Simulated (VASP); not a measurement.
# In3SbTe2: single point with PBE

In3SbTe2:

```
CELL_PARAMETERS angstrom
-2.28075 3.18733 6.64053
2.28075 -3.18733 6.64053
2.28075 3.18733 -6.64053
ATOMIC_POSITIONS crystal
Te 0.82873 0.32873 0.50000
Te 0.17127 0.67127 0.50000
Sb 0.50000 0.00000 0.50000
In 0.33904 0.33904 0.00000
In 0.66096 0.66096 0.00000
In 0.00000 0.00000 0.00000
```

```
Program             : VASP 6.6.1
Task                : single point
Functional          : PBE
Potentials or basis : VASP PAW PBE potentials, release 64 (Te, Sb, In_d)
Cutoff              : 520 eV
k mesh              : 7 × 7 × 7
Occupations         : fermi-dirac, width 0.05 eV
Spin                : no spin polarisation
```

```yaml
Pressure: -2.3 GPa
Largest_force: 0.090 eV/Å
Band_gap_on_the_k_mesh: zero (bands 28 and 29 overlap by 1.73 eV)
```

Forces on the atoms (eV/Å):
```
Te   0.000  0.000 -0.024
Te   0.000  0.000  0.024
Sb   0.000  0.000  0.000
In   0.000  0.000  0.090
In   0.000  0.000 -0.090
In   0.000  0.000  0.000
```

Stress tensor (GPa, compression positive):
```
-2.86  0.00  0.00
 0.00 -2.48  0.00
 0.00  0.00 -1.69
```

Levels at points of the mesh, in eV from the Fermi level:
```tsv
k point	band 24	band 25	band 26	band 27	band 28	band 29	band 30	band 31	band 32	band 33
(0.00, 0.00, 0.00)	-2.01	-1.60	-0.94	-0.82	-0.82	-0.62	-0.13	3.83	3.88	4.09
```

Run time: 14 min on 1 thread of Intel(R) Xeon(R) Platinum 8259CL CPU @ 2.50GHz (Skylake/Cascade Lake), on a shared host, peak memory 0.77 GiB.

Caveat: spin-orbit coupling is left out, which moves the levels of the heavy elements.
